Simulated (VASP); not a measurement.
# LiMgBN2 (I-4m2) in VASP: a series of runs

The runs below take LiMgBN2 through single point, with PBEsol.

Everything below comes from runs of VASP 6.6.1. Logs are shortened: lines on timing, memory, paths and dates and some standing lists are left out, and cuts for length are marked.

## Step 1: The cell of the first run

The structure is tetragonal, space group I-4m2 (No. 119). The conventional cell has a = 3.819 Å, b = 3.819 Å, c = 8.887 Å, α = 90.00°, β = 90.00°, γ = 90.00°. Within 2.8 Å of Li (site symmetry -4m2) lie 4 N at 2.10 Å and 4 Mg at 2.70 Å. Within 2.8 Å of Mg (site symmetry -4m2) lie 4 N at 2.10 Å and 4 Li at 2.70 Å. B (site symmetry -4m2) has 2 N at 1.34 Å within 1.8 Å. Within 1.8 Å of N (site symmetry 2mm) lie 1 B at 1.34 Å.

## Step 2: Single point, PBEsol

Contents of INCAR:

```
SYSTEM = LiMgBN2
ALGO = Normal ; EDIFF = 1E-6
ENCUT = 750 ; GGA = PS
GGA_COMPAT = .False. ; ISIF = 2
ISMEAR = -1 ; LASPH = .True.
LCHARG = .True. ; LELF = .True.
LREAL = .False. ; LVHAR = .True.
LWAVE = .False. ; NBANDS = 17
NELM = 120 ; PREC = Accurate
SIGMA = 0.2
```

Contents of KPOINTS:

```
k-points
0
Gamma
  10 10 10
  0 0 0
```

Contents of POSCAR:

```
LiMgBN2
1.0
   -1.9096560000      1.9096560000      4.4435220000
    1.9096560000     -1.9096560000      4.4435220000
    1.9096560000      1.9096560000     -4.4435220000
Li Mg B N
1 1 1 2
Direct
    0.2500000000      0.7500000000      0.5000000000
    0.7500000000      0.2500000000      0.5000000000
    0.5000000000      0.5000000000      0.0000000000
    0.6512635000      0.6512635000      0.0000000000
    0.3487365000      0.3487365000      0.0000000000
```

Potentials or basis: VASP PAW PBE potentials, release 64 (Li_sv, Mg, B, N).

On the command line:

```console
$ cat potpaw_PBE.64/Li_sv/POTCAR potpaw_PBE.64/Mg/POTCAR potpaw_PBE.64/B/POTCAR potpaw_PBE.64/N/POTCAR > POTCAR
$ mpirun -np 1 vasp_std > vasp.out
```

OUTCAR:

```text
SYSTEM = LiMgBN2
   EDIFF = 1E-6
   ENCUT = 750
   GGA = PS
   ISIF = 2
   ISMEAR = -1
   LASPH = .True.
   LREAL = .False.
   NELM = 120
   PREC = Accurate

 ion  position               nearest neighbor table
   1  0.250  0.750  0.500-   5 2.10   4 2.10   5 2.10   4 2.10   2 2.70   2 2.70   2 2.70   2 2.70

   2  0.750  0.250  0.500-   5 2.10   4 2.10   5 2.10   4 2.10   1 2.70   1 2.70   1 2.70   1 2.70

   3  0.500  0.500  0.000-   4 1.34   5 1.34
   4  0.651  0.651  0.000-   3 1.34   2 2.10   1 2.10   1 2.10   2 2.10
   5  0.349  0.349  0.000-   3 1.34   2 2.10   1 2.10   1 2.10   2 2.10

  LATTYP: Found a body centered tetragonal cell.
 ALAT       =     3.8193120000
 C/A-ratio  =     2.3268703892

  Lattice vectors:

 A1 = (  -1.9096560000,   1.9096560000,   4.4435220000)
 A2 = (   1.9096560000,  -1.9096560000,   4.4435220000)
 A3 = (   1.9096560000,   1.9096560000,  -4.4435220000)

Analysis of symmetry for initial positions (statically):
=====================================================================
 Subroutine PRICEL returns:
 Original cell was already a primitive cell.

 Routine SETGRP: Setting up the symmetry group for a
 body centered tetragonal supercell.

 Subroutine GETGRP returns: Found  8 space group operations
 (whereof  8 operations were pure point group operations)
 out of a pool of 16 trial point group operations.

The static configuration has the point symmetry D_2d.

Analysis of symmetry for dynamics (positions and initial velocities):
=====================================================================
 Subroutine PRICEL returns:
 Original cell was already a primitive cell.

 Routine SETGRP: Setting up the symmetry group for a
 body centered tetragonal supercell.

 Subroutine GETGRP returns: Found  8 space group operations
 (whereof  8 operations were pure point group operations)
 out of a pool of 16 trial point group operations.

The dynamic configuration has the point symmetry D_2d.

 Subroutine INISYM returns: Found  8 space group operations
 (whereof  8 operations are pure point group operations),
 and found     1 'primitive' translations

----------------------------------------------------------------------------------------

                                     Primitive cell

  volume of cell :      64.8183

  direct lattice vectors                    reciprocal lattice vectors
    -1.909656000  1.909656000  4.443522000     0.000000000  0.261827261  0.112523354
     1.909656000 -1.909656000  4.443522000     0.261827261  0.000000000  0.112523354
     1.909656000  1.909656000 -4.443522000     0.261827261  0.261827261  0.000000000

  length of vectors
     5.199851906  5.199851906  5.199851906     0.284982490  0.284982490  0.370279664

  position of ions in fractional coordinates (direct lattice)
     0.250000000  0.750000000  0.500000000
     0.750000000  0.250000000  0.500000000
     0.500000000  0.500000000  0.000000000
     0.651263500  0.651263500  0.000000000
     0.348736500  0.348736500  0.000000000

  ion indices of the primitive-cell ions
   primitive index   ion index
                 1           1
                 2           2
                 3           3
                 4           4
                 5           5

----------------------------------------------------------------------------------------

 KPOINTS: k-points

Automatic generation of k-mesh.
 Grid dimensions read from file:
 generate k-points for:   10   10   10

 Generating k-lattice:

  Cartesian coordinates                     Fractional coordinates (reciprocal lattice)
     0.000000000  0.026182726  0.011252335     0.100000000 -0.000000000  0.000000000
     0.026182726  0.000000000  0.011252335    -0.000000000  0.100000000  0.000000000
     0.026182726  0.026182726  0.000000000     0.000000000  0.000000000  0.100000000

  Length of vectors
     0.028498249  0.028498249  0.037027966

  Shift w.r.t. Gamma in fractional coordinates (k-lattice)
     0.000000000  0.000000000  0.000000000

 Subroutine IBZKPT returns following result:
 ===========================================

 Found    102 irreducible k-points:

 Following reciprocal coordinates:
            Coordinates               Weight
  0.000000  0.000000  0.000000      1.000000
  0.100000 -0.000000  0.000000      8.000000
  0.200000 -0.000000  0.000000      8.000000
  0.300000  0.000000 -0.000000      8.000000
  0.400000 -0.000000  0.000000      8.000000
  0.500000  0.000000 -0.000000      4.000000
[... 16 lines left out ...]
  0.300000  0.300000 -0.000000      8.000000
  0.400000  0.300000  0.000000     16.000000
 [... further k-points ...]
   k-points           NKPTS =    102   k-points in BZ     NKDIM =    102   number of bands    NBANDS=     17
   number of dos      NEDOS =    301   number of ions     NIONS =      5
   total plane-waves  NPLWV = 110592
   dimension x,y,z NGX =    48 NGY =   48 NGZ =   48
   dimension x,y,z NGXF=    96 NGYF=   96 NGZF=   96
   ions per type =               1   1   1   2
   NGX,Y,Z   is equivalent  to a cutoff of  15.35, 15.35, 15.35 a.u.
   NGXF,Y,Z  is equivalent  to a cutoff of  30.69, 30.69, 30.69 a.u.
 SYSTEM =  LiMgBN2
   PREC   = accura    normal or accurate (medium, high low for compatibility)
   ISTART =      0    job   : 0-new  1-cont  2-samecut
   ICHARG =      2    charge: 1-file 2-atom 10-const
   ISPIN  =      1    spin polarized calculation?
   LNONCOLLINEAR =      F non collinear calculations
   LSORBIT =      F    spin-orbit coupling
   LASPH  =      T    aspherical Exc in radial PAW
   ENCUT  =  750.0 eV  55.12 Ry    7.42 a.u.  11.61 11.61 11.61*2*pi/ulx,y,z
   NELM   =    120;   NELMIN=  2; NELMDL= -5     # of ELM steps
   EDIFF  = 0.1E-05   stopping-criterion for ELM
   LREAL  =      F    real-space projection
   EDIFFG = 0.1E-04   stopping-criterion for IOM
   NSW    =      0    number of steps for IOM
   IBRION =     -1    ionic relax: 0-MD 1-quasi-New 2-CG
   NFREE  =      0    steps in history (QN), initial steepest desc. (CG)
   ISIF   =      2    stress and relaxation
   ISYM   =      2    0-nonsym 1-usesym 2-fastsym
   POTIM  = 0.5000    time-step for ionic-motion
   TEBEG  =    0.0;   TEEND  =   0.0 temperature during run
   PSTRESS=    0.0 pullay stress
   NELECT =      18.0000    total number of electrons
   NUPDOWN=      -1.0000    fix difference up-down
   EMIN   =  10.00;   EMAX   =-10.00  energy-range for DOS
   EFERMI =   0.00;   METHOD = LEGACY
   ISMEAR =    -1;   SIGMA  =   0.20  broadening in eV -4-tet -1-fermi 0-gaus
   EFERMI_NEDOS =   21; number of points for ismear=-14 and -15
   IALGO  =     38    algorithm
   IMIX   =      4    mixing-type and parameters
     AMIX     =   0.40;   BMIX     =  1.00
     AMIX_MAG =   1.60;   BMIX_MAG =  1.00
  volume/ion in A,a.u.               =      12.96        87.48
  Fermi-wavevector in a.u.,A,eV,Ry     =   1.068070  2.018360 15.521172  1.140774
  Thomas-Fermi vector in A             =   2.203707
   LORBIT       =      0    0 simple, 1 ext, 2 COOP (PROOUT), +10 PAW based schemes
   GGA     = PS    functional components
   LHFCALC =     F    Hartree Fock is set to
   AEXX    =    0.0000 exact exchange contribution
   IVDW    =     0    specifies the selected vdW correction
   LEPSILON=     F    determine dielectric tensor
   LRPA    =     F    only Hartree local field effects (RPA)
 non-spin polarized calculation
  energy-cutoff  :      750.00
  volume of cell :       64.82
 maximum number of plane-waves:      3056
   NGX = 23   NGY = 23   NGZ = 23

 number of electron      18.0000002 magnetization

 Free energy of the ion-electron system (eV)
  ---------------------------------------------------
  ext. energy  EPLUGINS =         0.00000000
  ---------------------------------------------------
  free energy    TOTEN  =       -32.69089878 eV

  energy without entropy =      -32.69045682  energy(sigma->0) =      -32.69067780

 E-fermi :   2.3162     XC(G=0):  -8.7225

 val. band max:        0.8135215280   @ k =   0.5000   0.5000   0.5000
 cond. band min:       3.2833946149   @ k =   0.0000   0.0000   0.0000
 fundamental gap:      2.4698730869
 Fermi energy:         2.3162023684

 k-point     1 :       0.0000    0.0000    0.0000
  band No.  band energies     occupation
      1     -42.0320      2.00000
      2     -13.4804      2.00000
      3     -12.4493      2.00000
      4      -3.9359      2.00000
      5      -1.6684      2.00000
      6      -1.3138      2.00000
[... 9 lines left out ...]
     16      12.9109      0.00000
     17      12.9109      0.00000

 k-point     2 :       0.1000   -0.0000    0.0000
  band No.  band energies     occupation
      1     -42.0319      2.00000
      2     -13.4545      2.00000
      3     -12.4611      2.00000
      4      -3.9120      2.00000
      5      -1.8354      2.00000
      6      -1.4617      2.00000
[... 9 lines left out ...]
     16      12.7612      0.00000
     17      12.8305      0.00000

 k-point     3 :       0.2000   -0.0000    0.0000
  band No.  band energies     occupation
      1     -42.0317      2.00000
      2     -13.3833      2.00000
      3     -12.4949      2.00000
      4      -3.8539      2.00000
      5      -2.3061      2.00000
      6      -1.6279      2.00000
[... 9 lines left out ...]
     16      12.1206      0.00000
     17      12.4837      0.00000

 k-point     4 :       0.3000    0.0000   -0.0000
  band No.  band energies     occupation
      1     -42.0314      2.00000
      2     -13.2853      2.00000
      3     -12.5448      2.00000
      4      -3.7936      2.00000
      5      -2.8080      2.00000
      6      -1.7304      2.00000
[... 9 lines left out ...]
     16      11.4372      0.00000
     17      12.5523      0.00000

 k-point     5 :       0.4000   -0.0000    0.0000
  band No.  band energies     occupation
      1     -42.0311      2.00000
      2     -13.1935      2.00000
      3     -12.5963      2.00000
      4      -3.7603      2.00000
      5      -3.1562      2.00000
      6      -1.7745      2.00000
[... 9 lines left out ...]
     16      10.8825      0.00000
     17      13.0839      0.00000

 k-point     6 :       0.5000    0.0000   -0.0000
  band No.  band energies     occupation
      1     -42.0310      2.00000
      2     -13.1536      2.00000
      3     -12.6206      2.00000
      4      -3.7543      2.00000
      5      -3.2760      2.00000
      6      -1.7833      2.00000
[... 9 lines left out ...]
     16      10.6968      0.00000
     17      12.9828      0.00000

 k-point     7 :       0.1000    0.1000    0.0000
  band No.  band energies     occupation
      1     -42.0318      2.00000
      2     -13.4190      2.00000
      3     -12.4849      2.00000
      4      -3.8666      2.00000
      5      -2.0480      2.00000
      6      -1.5733      2.00000
[... 9 lines left out ...]
     16      11.9117      0.00000
     17      12.9680      0.00000

 k-point     8 :       0.2000    0.1000    0.0000
  band No.  band energies     occupation
      1     -42.0316      2.00000
      2     -13.3416      2.00000
      3     -12.5255      2.00000
      4      -3.7864      2.00000
      5      -2.4853      2.00000
      6      -1.7364      2.00000
[... 9 lines left out ...]
     16      11.8961      0.00000
     17      12.7414      0.00000
[... 203 lines left out ...]
      1     -42.0307      2.00000
      2     -13.1137      2.00000
      3     -12.5995      2.00000
      4      -3.6808      2.00000
      5      -3.0609      2.00000
      6      -2.1647      2.00000
[... 9 lines left out ...]
     16      11.1232      0.00000
     17      12.7768      0.00000

 k-point    20 :      -0.4000    0.2000   -0.0000
  band No.  band energies     occupation
      1     -42.0308      2.00000
      2     -13.1719      2.00000
      3     -12.5542      2.00000
      4      -3.7418      2.00000
      5      -2.8169      2.00000
      6      -2.1393      2.00000
[... 9 lines left out ...]
     16      11.2153      0.00000
     17      12.5403      0.00000

 k-point    21 :      -0.3000    0.2000    0.0000
  band No.  band energies     occupation
      1     -42.0310      2.00000
      2     -13.2555      2.00000
      3     -12.5106      2.00000
      4      -3.7837      2.00000
      5      -2.4709      2.00000
      6      -2.1169      2.00000
[... 9 lines left out ...]
     16      11.1126      0.00000
     17      12.1940      0.00000

 k-point    22 :      -0.2000    0.2000    0.0000
  band No.  band energies     occupation
      1     -42.0313      2.00000
      2     -13.3324      2.00000
      3     -12.4842      2.00000
      4      -3.8333      2.00000
      5      -2.1621      2.00000
      6      -2.0072      2.00000
[... 9 lines left out ...]
     16      11.4585      0.00000
     17      11.9225      0.00000

 k-point    23 :       0.3000    0.3000   -0.0000
  band No.  band energies     occupation
      1     -42.0308      2.00000
      2     -13.1067      2.00000
      3     -12.6177      2.00000
      4      -3.4422      2.00000
      5      -3.1147      2.00000
      6      -2.4855      2.00000
[... 9 lines left out ...]
     16      11.7797      0.00000
     17      12.8416      0.00000

 k-point    24 :       0.4000    0.3000    0.0000
  band No.  band energies     occupation
      1     -42.0305      2.00000
      2     -13.0674      2.00000
      3     -12.6107      2.00000
      4      -3.4491      2.00000
      5      -3.1065      2.00000
      6      -2.5358      2.00000
[... 9 lines left out ...]
     16      11.8884      0.00000
     17      12.9709      0.00000

 [... further k-points ...]
[... 5 lines left out ...]
  --------------------------------------------------------------------------------------
  -------------------------------------------------------------------------------------
  Total       -0.9102137     -0.9102137     -0.5272840      0.0000000      0.0000000      0.0000000
  in kB      -22.4986430    -22.4986430    -13.0333959      0.0000000      0.0000000      0.0000000
  external PRESSURE =     -19.3435606 kB  Pullay stress =       0.0000000 kB

 VOLUME and BASIS-vectors are now :
 -----------------------------------------------------------------------------
  energy-cutoff  :      750.00
  volume of cell :       64.82
      direct lattice vectors                 reciprocal lattice vectors
    -1.909656000  1.909656000  4.443522000     0.000000000  0.261827261  0.112523354
     1.909656000 -1.909656000  4.443522000     0.261827261  0.000000000  0.112523354
     1.909656000  1.909656000 -4.443522000     0.261827261  0.261827261  0.000000000

 POSITION                                       TOTAL-FORCE (eV/Angst)
 -----------------------------------------------------------------------------------
      1.90966      0.00000      2.22176        -0.000000      0.000000     -0.000000
      0.00000      1.90966      2.22176        -0.000000      0.000000     -0.000000
      0.00000      0.00000      4.44352        -0.000000      0.000000     -0.000000
      0.00000      0.00000      5.78781         0.000000     -0.000000      0.142537
      0.00000      0.00000      3.09924         0.000000     -0.000000     -0.142537
 -----------------------------------------------------------------------------------
    total drift:                                0.000000     -0.000000     -0.000000

  FREE ENERGIE OF THE ION-ELECTRON SYSTEM (eV)
  ---------------------------------------------------
  free  energy   TOTEN  =       -32.6908987754 eV

  energy  without entropy=      -32.6904568226  energy(sigma->0) =      -32.69067780
```

Wall time 8.1 min (1 thread of Intel Xeon 8259CL, shared host); peak memory 0.48 GiB.

Results:

- Free energy: -32.6909 eV
- Pressure: -1.9 GPa
- Largest force: 0.143 eV/Å
- Band gap on the k mesh: 2.47 eV (least direct gap 3.38 eV)

Forces on the atoms (eV/Å):
```
Li   0.000  0.000  0.000
Mg   0.000  0.000  0.000
B    0.000  0.000  0.000
N    0.000  0.000  0.143
N    0.000  0.000 -0.143
```

Stress tensor (GPa, compression positive):
```
-2.25  0.00  0.00
 0.00 -2.25  0.00
 0.00  0.00 -1.30
```

Caveat: the PAW data sets were made with another functional, which shifts forces and pressure a little. A k mesh can miss the band edges.

## Step 3: Single point, PBEsol

Contents of INCAR:

```
PREC     = Accurate       # precision mode
ENCUT    = 750            # plane-wave cutoff, eV
EDIFF    = 1E-6           # SCF threshold, eV
ISMEAR   = -1             # smearing method
SIGMA    = 0.2            # smearing width, eV
LREAL    = F              # projectors in reciprocal space
LASPH    = T              # aspherical terms in the spheres
NELM     = 120            # most SCF steps
ALGO     = Normal         # electronic algorithm
ISIF     = 2              # what is computed and relaxed
LWAVE    = F              # write WAVECAR
LCHARG   = F              # write CHGCAR
GGA      = PS             # functional
NBANDS   = 17             # bands
GGA_COMPAT= F
```

Contents of KPOINTS:

```
regular mesh
0
Gamma
  12 12 12
```

POSCAR is that of step 2.

Potentials or basis: VASP PAW PBE potentials, release 64 (Li_sv, Mg, B, N).

On the command line:

```console
$ cat potpaw_PBE.64/Li_sv/POTCAR potpaw_PBE.64/Mg/POTCAR potpaw_PBE.64/B/POTCAR potpaw_PBE.64/N/POTCAR > POTCAR
$ mpirun -np 1 vasp_std > vasp.out
```

Wall time 11 min (1 thread of Intel Xeon 8259CL, shared host); peak memory 0.58 GiB.

It converged, with:

```yaml
Free_energy: -32.6909 eV
Pressure: -1.9 GPa
Largest_force: 0.143 eV/Å
Band_gap_on_the_k_mesh: 2.47 eV (least direct gap 3.38 eV)
```

Forces on the atoms (eV/Å):
```
Li   0.000  0.000  0.000
Mg   0.000  0.000  0.000
B    0.000  0.000  0.000
N    0.000  0.000  0.143
N    0.000  0.000 -0.143
```

Stress tensor (GPa, compression positive):
```
-2.25  0.00  0.00
 0.00 -2.25  0.00
 0.00  0.00 -1.30
```

Levels at points of the mesh, in eV from the valence-band top:
| k point | band 7 | band 8 | band 9 | band 10 | band 11 | band 12 |
| --- | --- | --- | --- | --- | --- | --- |
| (0.00, 0.00, 0.00) | -2.13 | -1.37 | -1.37 | 2.47 | 5.93 | 7.82 |
| (0.50, 0.00, 0.00) | -2.38 | -1.12 | -0.64 | 5.23 | 5.60 | 7.05 |
| (0.50, 0.50, 0.00) | -2.99 | -1.94 | -0.45 | 4.93 | 5.59 | 6.65 |
| (0.50, 0.50, 0.50) | -2.93 | 0.00 | 0.00 | 3.38 | 6.26 | 6.51 |

Caveat: the PAW data sets were made with another functional, which shifts forces and pressure a little. A k mesh can miss the band edges.
